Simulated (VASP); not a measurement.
# Sr in VASP: single point with PBE

Aim: the single point of Sr with PBE.

All numbers are computed with VASP 6.6.1; they aren't measurements. Logs are shortened: lines on timing, memory, paths and dates and some standing lists are left out, and cuts for length are marked.

## 1. The cell of the first run

The cell holds a sublattice, 2 atoms: a = 5.163 Å, b = 5.163 Å, c = 5.163 Å, α = 60.00°, β = 60.00°, γ = 60.00°.

## 2. Single point, PBE

INCAR

```
PREC = Accurate
ENCUT = 400
EDIFF = 1E-6
ISMEAR = 0
SIGMA = 0.1
LREAL = False
LASPH = True
NELM = 120
ALGO = Normal
ISIF = 2
LWAVE = False
LCHARG = False
GGA = PE
NBANDS = 17
GGA_COMPAT = False
```

KPOINTS

```
Automatic mesh
0
Gamma
  8 8 8
```

POSCAR

```
Sr
1.0
    0.0000000000      3.6509551100      3.6509551100
    3.6509551100      0.0000000000      3.6509551100
    3.6509551100      3.6509551100      0.0000000000
Sr
2
Direct
    0.7500000000      0.7500000000      0.7500000000
    0.2500000000      0.2500000000      0.2500000000
```

Potentials or basis: VASP PAW PBE potentials, release 64 (Sr_sv).

The run is started by

```console
cat potpaw_PBE.64/Sr_sv/POTCAR > POTCAR
mpirun -np 1 vasp_std > vasp.out
```

OUTCAR:

```text
PREC = Accurate
   ENCUT = 400
   EDIFF = 1E-6
   ISMEAR = 0
   LREAL = False
   LASPH = True
   NELM = 120
   ISIF = 2
   GGA = PE

 ion  position               nearest neighbor table
   1  0.750  0.750  0.750-   2 3.65   2 3.65   2 3.65   2 3.65   2 3.65   2 3.65
   2  0.250  0.250  0.250-   1 3.65   1 3.65   1 3.65   1 3.65   1 3.65   1 3.65

  LATTYP: Found a face centered cubic cell.
 ALAT       =     7.3019102200

  Lattice vectors:

 A1 = (   0.0000000000,   3.6509551100,   3.6509551100)
 A2 = (   3.6509551100,   0.0000000000,   3.6509551100)
 A3 = (   3.6509551100,   3.6509551100,   0.0000000000)

Analysis of symmetry for initial positions (statically):
=====================================================================
 Subroutine PRICEL returns following result:

  LATTYP: Found a simple cubic cell.
 ALAT       =     3.6509551100

  Lattice vectors:

 A1 = (  -3.6509551100,   0.0000000000,   0.0000000000)
 A2 = (   0.0000000000,   0.0000000000,   3.6509551100)
 A3 = (   0.0000000000,   3.6509551100,   0.0000000000)

   2 primitive cells build up your supercell.

 Routine SETGRP: Setting up the symmetry group for a
 face centered cubic supercell.

 Subroutine GETGRP returns: Found 48 space group operations
 (whereof 48 operations were pure point group operations)
 out of a pool of 48 trial point group operations.

The static configuration has the point symmetry O_h .

Analysis of symmetry for dynamics (positions and initial velocities):
=====================================================================
 Subroutine PRICEL returns following result:

  LATTYP: Found a simple cubic cell.
 ALAT       =     3.6509551100

  Lattice vectors:

 A1 = (  -3.6509551100,   0.0000000000,   0.0000000000)
 A2 = (   0.0000000000,   0.0000000000,   3.6509551100)
 A3 = (   0.0000000000,   3.6509551100,   0.0000000000)

   2 primitive cells build up your supercell.

 Routine SETGRP: Setting up the symmetry group for a
 face centered cubic supercell.

 Subroutine GETGRP returns: Found 48 space group operations
 (whereof 48 operations were pure point group operations)
 out of a pool of 48 trial point group operations.

The dynamic configuration has the point symmetry O_h .

 Subroutine INISYM returns: Found 48 space group operations
 (whereof 48 operations are pure point group operations),
 and found     2 'primitive' translations

[... 90 lines left out ...]
   ENCUT  =  400.0 eV  29.40 Ry    5.42 a.u.   8.42  8.42  8.42*2*pi/ulx,y,z
   NELM   =    120;   NELMIN=  2; NELMDL= -5     # of ELM steps
   EDIFF  = 0.1E-05   stopping-criterion for ELM
   LREAL  =      F    real-space projection
   EDIFFG = 0.1E-04   stopping-criterion for IOM
   NSW    =      0    number of steps for IOM
   IBRION =     -1    ionic relax: 0-MD 1-quasi-New 2-CG
   NFREE  =      0    steps in history (QN), initial steepest desc. (CG)
   ISIF   =      2    stress and relaxation
   ISYM   =      2    0-nonsym 1-usesym 2-fastsym
   POTIM  = 0.5000    time-step for ionic-motion
   TEBEG  =    0.0;   TEEND  =   0.0 temperature during run
   PSTRESS=    0.0 pullay stress
   NELECT =      20.0000    total number of electrons
   NUPDOWN=      -1.0000    fix difference up-down
   EMIN   =  10.00;   EMAX   =-10.00  energy-range for DOS
   EFERMI =   0.00;   METHOD = LEGACY
   ISMEAR =     0;   SIGMA  =   0.10  broadening in eV -4-tet -1-fermi 0-gaus
   EFERMI_NEDOS =   21; number of points for ismear=-14 and -15
   IALGO  =     38    algorithm
   IMIX   =      4    mixing-type and parameters
     AMIX     =   0.40;   BMIX     =  1.00
     AMIX_MAG =   1.60;   BMIX_MAG =  1.00
  volume/ion in A,a.u.               =      48.67       328.41
  Fermi-wavevector in a.u.,A,eV,Ry     =   0.966055  1.825578 12.697793  0.933261
  Thomas-Fermi vector in A             =   2.095824
   LORBIT       =      0    0 simple, 1 ext, 2 COOP (PROOUT), +10 PAW based schemes
   GGA     = PE    functional components
   LHFCALC =     F    Hartree Fock is set to
   AEXX    =    0.0000 exact exchange contribution
   IVDW    =     0    specifies the selected vdW correction
   LEPSILON=     F    determine dielectric tensor
   LRPA    =     F    only Hartree local field effects (RPA)
 non-spin polarized calculation
 Gauss-broadening in eV      SIGMA  =   0.10
  energy-cutoff  :      400.00
  volume of cell :       97.33
 maximum number of plane-waves:      1807
 NGX is ok and might be reduce to    36
   NGX = 17   NGY = 17   NGZ = 17

 number of electron      20.0000001 magnetization

 Free energy of the ion-electron system (eV)
  ---------------------------------------------------
  ext. energy  EPLUGINS =         0.00000000
  ---------------------------------------------------
  free energy    TOTEN  =        -2.43943982 eV

  energy without entropy =       -2.43304659  energy(sigma->0) =       -2.43624321

 E-fermi :   1.8663     XC(G=0):  -7.7151

 val. band max:        1.8528080758   @ k =   0.5000   0.5000   0.0000
 cond. band min:       1.8665714910   @ k =   0.2500   0.0000   0.0000
 fundamental gap:      0.0137634152
 Fermi energy:         1.8663387376

 k-point     1 :       0.0000    0.0000    0.0000
  band No.  band energies     occupation
      1     -34.7579      2.00000
      2     -34.6562      2.00000
      3     -16.8777      2.00000
      4     -16.8777      2.00000
      5     -16.8777      2.00000
      6     -16.5448      2.00000
[... 457 lines left out ...]
      4     -16.8977      2.00000
      5     -16.7259      2.00000
      6     -16.7259      2.00000
[... 9 lines left out ...]
     16       4.5145      0.00000
     17       5.6879      0.00000

 [... further k-points ...]

------------------------ aborting loop because EDIFF is reached ----------------------------------------

  FORCE on cell =-STRESS in cart. coord.  units (eV):
  Direction    XX          YY          ZZ          XY          YZ          ZX
  --------------------------------------------------------------------------------------
  -------------------------------------------------------------------------------------
  Total        0.8278247      0.8278247      0.8278247      0.0000000     -0.0000000     -0.0000000
  in kB       13.6269760     13.6269760     13.6269760      0.0000000     -0.0000000     -0.0000000
  external PRESSURE =      13.6269760 kB  Pullay stress =       0.0000000 kB

 VOLUME and BASIS-vectors are now :
 -----------------------------------------------------------------------------
  energy-cutoff  :      400.00
  volume of cell :       97.33
      direct lattice vectors                 reciprocal lattice vectors
     0.000000000  3.650955110  3.650955110    -0.136950465  0.136950465  0.136950465
     3.650955110  0.000000000  3.650955110     0.136950465 -0.136950465  0.136950465
     3.650955110  3.650955110  0.000000000     0.136950465  0.136950465 -0.136950465

 POSITION                                       TOTAL-FORCE (eV/Angst)
 -----------------------------------------------------------------------------------
      5.47643      5.47643      5.47643         0.000000      0.000000      0.000000
      1.82548      1.82548      1.82548        -0.000000     -0.000000     -0.000000
 -----------------------------------------------------------------------------------
    total drift:                                0.000000      0.000000      0.000000

  FREE ENERGIE OF THE ION-ELECTRON SYSTEM (eV)
  ---------------------------------------------------
  free  energy   TOTEN  =        -2.4394398239 eV

  energy  without entropy=       -2.4330465878  energy(sigma->0) =       -2.43624321
```

stdout:

```text
POSCAR found type information on POSCAR Sr
 POSCAR found :  1 types and       2 ions
 scaLAPACK will be used
 LDA part: xc-table for (Slater+PW92), standard interpolation
 POSCAR, INCAR and KPOINTS ok, starting setup
 FFT: planning ... GRIDC
 FFT: planning ... GRID_SOFT
 FFT: planning ... GRID
 WAVECAR not read
 entering main loop
```

It took 26 s on 1 thread of Intel Xeon Platinum 8375C at 2.90GHz (Ice Lake), shared host; peak memory 0.2 GiB.

Results:

```
Free energy            : -2.4394 eV
Pressure               : 1.4 GPa
Band gap on the k mesh : zero (bands 10 and 11 overlap by 0.60 eV)
```
